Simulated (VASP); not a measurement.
Here is a VASP 6.6.1 calculation.

INCAR

```
SYSTEM = Li6Ru
ALGO     = Fast           ! electronic algorithm
EDIFF    = 1E-6           ! SCF threshold, eV
ENCUT    = 520            ! plane-wave cutoff, eV
GGA      = PE             ! functional
ISIF     = 2              ! what is computed and relaxed
ISMEAR   = 0              ! smearing method
LASPH    = .TRUE.         ! aspherical terms in the spheres
LCHARG   = .TRUE.         ! write CHGCAR
LELF     = .TRUE.         ! ELF
LREAL    = .FALSE.        ! projectors in reciprocal space
LVHAR    = .TRUE.       
LWAVE    = .FALSE.        ! write WAVECAR
NBANDS   = 25             ! bands
NELM     = 80             ! most SCF steps
PREC     = Accurate       ! precision mode
SIGMA    = 0.1            ! smearing width, eV
```

Contents of KPOINTS:

```
k-points
0
G
  4 4 4
  0 0 0
```

The input POSCAR:

```
Li6Ru
1.0
    0.0000000000      3.4851612900      3.4851612900
    3.4851612900      0.0000000000      3.4851612900
    3.4851612900      3.4851612900      0.0000000000
Li Ru
6 1
Direct
    0.5000000000      0.5000000000      0.0000000000
    0.5000000000      0.0000000000      0.5000000000
    0.0000000000      0.0000000000      0.5000000000
    0.0000000000      0.5000000000      0.0000000000
    0.0000000000      0.5000000000      0.5000000000
    0.5000000000      0.0000000000      0.0000000000
    0.0000000000      0.0000000000      0.0000000000
```

Potentials or basis: VASP PAW PBE potentials, release 64 (Li_sv, Ru_pv).

Run with:

```console
$ cat potpaw_PBE.64/Li_sv/POTCAR potpaw_PBE.64/Ru_pv/POTCAR > POTCAR
$ mpirun -np 1 vasp_std > vasp.out
```

Task: What does it give for the band gap on the k mesh?

Result: Zero (bands 16 and 17 overlap by 0.42 eV).

Caveat: the k points lie up to 0.39 Å⁻¹ apart.

The PBE single point behind this (7 atoms in its input) took 25 s of wall time on one MPI rank of Intel Xeon Platinum 8488C (Sapphire Rapids). The host was shared, so the time is rough.
